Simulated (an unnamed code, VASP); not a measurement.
## Two plane-wave programs on InAs

```
In As
1.0
     0.00000    2.82434    2.82434
     2.82434    0.00000    2.82434
     2.82434    2.82434    0.00000
In As
1 1
Direct
  0.46645 0.53355 0.53355
  0.05141 0.94859 0.94859
```

Change from the starting cell: mode 4 frozen in at -0.288 Å, equal normal strain along x, y and z +0.0083.

Alike in both runs: task single point; functional LDA; k mesh 14 × 14 × 14; occupations gaussian, width 0.15 eV; no spin polarisation.

```csv
,VASP,unnamed code
version,VASP 6.6.1,unnamed code
potentials or method,"VASP PAW LDA potentials, release 64 (In_d, As), cutoff 500 eV","scalar-relativistic, plane waves, PAW"
valence electrons in the cell,18,28
```

|  | VASP | unnamed code | unnamed code less VASP |
| --- | --- | --- | --- |
| gap on the k mesh at the Fermi level (eV) | none | none | - |
| pressure (GPa) | 5.4 | 5.2 | -0.22 |
| traceless stress, the component that is largest in VASP (GPa) | 18.95 | 18.81 | -0.142 |
| rms of the force components (eV/Å) | 1.713 | 1.694 | -0.0190 |

LDA's correlation is that of Perdew and Zunger in VASP and of Perdew and Wang (1992) in the unnamed code. Atom by atom the forces differ by 0.019 eV/Å (rms over components). A gap of «none» marks a metal or a gap that the smearing closes. VASP's potentials hold 18 valence electrons a cell and the unnamed code's 28, so a difference there can come from the potentials and not from the codes.

Run times:

- unnamed code: 47 s of wall time on 1 thread of an Arm Neoverse N1, started by `dft run input.yaml --threads 1 --pin off --max-ram 2048MiB --backend cpu --events-out ev --progress --plain --runs-dir out`.

Each time is that of a single run on a shared host, so it is rough. A run may also have computed things that aren't shown. The unnamed code was a development build. These times show the scale of the cost.
